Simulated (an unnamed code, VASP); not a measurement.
# One calculation of BaTe, two programs

```xyz
2
Lattice="0.0000 3.4769 3.4769 3.4769 0.0000 3.4769 3.4769 3.4769 0.0000" Properties=species:S:1:pos:R:3 pbc="T T T"
Ba    0.0000    0.0000    0.0000
Te    3.4769    3.4769    3.4769
```

Change from the starting cell: volume scaled by 1.06, crystal datasets.

Alike in both runs: task electric field gradients; functional PBEsol; k mesh 10 × 10 × 10; occupations fermi-dirac, width 0.05 eV; no spin polarisation.

|  | VASP | unnamed code |
| --- | --- | --- |
| version | VASP 6.6.1 | unnamed code |
| potentials or method | VASP PAW PBE potentials, release 64 (Ba_sv, Te), cutoff 520 eV | all-electron PAW with datasets made for the crystal, scalar-relativistic |

|  | VASP | unnamed code | unnamed code less VASP |
| --- | --- | --- | --- |
| pressure (GPa) | 0.2 | -0.2 | -0.37 |

VASP's potentials were made for PBE, not for PBEsol. The unnamed code ran all-electron here, and VASP with PAW potentials.

Neither program's run includes spin-orbit coupling.

How long it took:

|  | VASP | unnamed code |
| --- | --- | --- |
| wall time | not given | 11 s |
| run on | 1 core | 1 thread |
| processor | Intel Xeon Platinum 8559C (Emerald Rapids) | Intel Xeon Platinum 8488C (Sapphire Rapids) |
| launch command | `mpirun -np 1 vasp_std > vasp.out` | `dft run input.yaml --threads 1 --pin off --max-ram 3072MiB --backend cpu --events-out ev --progress --plain --runs-dir out` |

Each time is that of a single run on a shared host, so it is rough. A time includes anything else that the run computed. The unnamed code was a development build. These times show the scale of the cost.
